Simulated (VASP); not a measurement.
Input of a VASP 6.6.1 run:

Contents of POSCAR:

```
Cd4HgAs3
1.0
    4.3252850000      0.0000000000      0.0000000000
    0.0000000000      4.3252850000      0.0000000000
    0.0000000000      0.0000000000     10.3704930000
Hg Cd As
1 4 3
Direct
    0.0000000000      0.0000000000      0.5000000000
    0.0000000000      0.5000000000      0.1632300000
    0.5000000000      0.0000000000      0.1632300000
    0.0000000000      0.5000000000      0.8367700000
    0.5000000000      0.0000000000      0.8367700000
    0.5000000000      0.5000000000      0.3015000000
    0.5000000000      0.5000000000      0.6985000000
    0.0000000000      0.0000000000      0.0000000000
```

INCAR.step1

```
SYSTEM = Cd4HgAs3
  PREC = Accurate
  ENCUT = 520
  EDIFF = 1E-5
  ISMEAR = -1
  SIGMA = 0.0949
  LREAL = .False.
  LASPH = .True.
  NELM = 60
  ALGO = Normal
  ISIF = 2
  LWAVE = .True.
  LCHARG = .False.
  GGA = PE
  NBANDS = 48
```

File INCAR.step2:

```
SYSTEM = Cd4HgAs3
  PREC = Accurate
  ENCUT = 520
  EDIFF = 1E-6
  ISMEAR = -1
  SIGMA = 0.0949
  LREAL = .False.
  LASPH = .True.
  NELM = 60
  ALGO = Normal
  ISIF = 2
  LWAVE = .False.
  LCHARG = .False.
  GGA = PE
  LHFCALC = .True.
  HFSCREEN = 0.2079
  PRECFOCK = Fast
  ISTART = 1
  NBANDS = 48
```

KPOINTS

```
regular mesh
0
Gamma
  3 3 1
  0 0 0
```

Potentials or basis: VASP PAW PBE potentials, release 64 (Hg, Cd, As).

Run with:

```console
$ cat potpaw_PBE.64/Hg/POTCAR potpaw_PBE.64/Cd/POTCAR potpaw_PBE.64/As/POTCAR > POTCAR
$ cp INCAR.step1 INCAR
$ mpirun -np 1 vasp_std > vasp.out
$ cp INCAR.step2 INCAR
$ mpirun -np 1 vasp_std > vasp.out
```

Question: Estimate the band gap on the k mesh.

Answer: Zero (an odd number of electrons rules out a gap without spin polarisation).

Question: What does it give for the largest force?

Answer: 1.171 eV/Å.

Forces in eV/Å, atoms in the order of the input:
```
Hg   0.000  0.000  0.000
Cd   0.000  0.000  0.182
Cd   0.000  0.000  0.182
Cd   0.000  0.000 -0.182
Cd   0.000  0.000 -0.182
As   0.000  0.000  1.171
As   0.000  0.000 -1.171
As   0.000  0.000  0.000
```

Caveat: the k points lie up to 0.61 Å⁻¹ apart, too coarse for converged energies and pressures of a metal; the PAW data sets were made with another functional, which shifts forces and pressure a little; spin-orbit coupling is left out, which moves the levels of the heavy elements.

Run time: the HSE06 single point behind this (8 atoms in its input) took 8.2 min of wall time on one MPI rank of AMD EPYC 7R13 (Zen 3). The host was shared with other jobs.
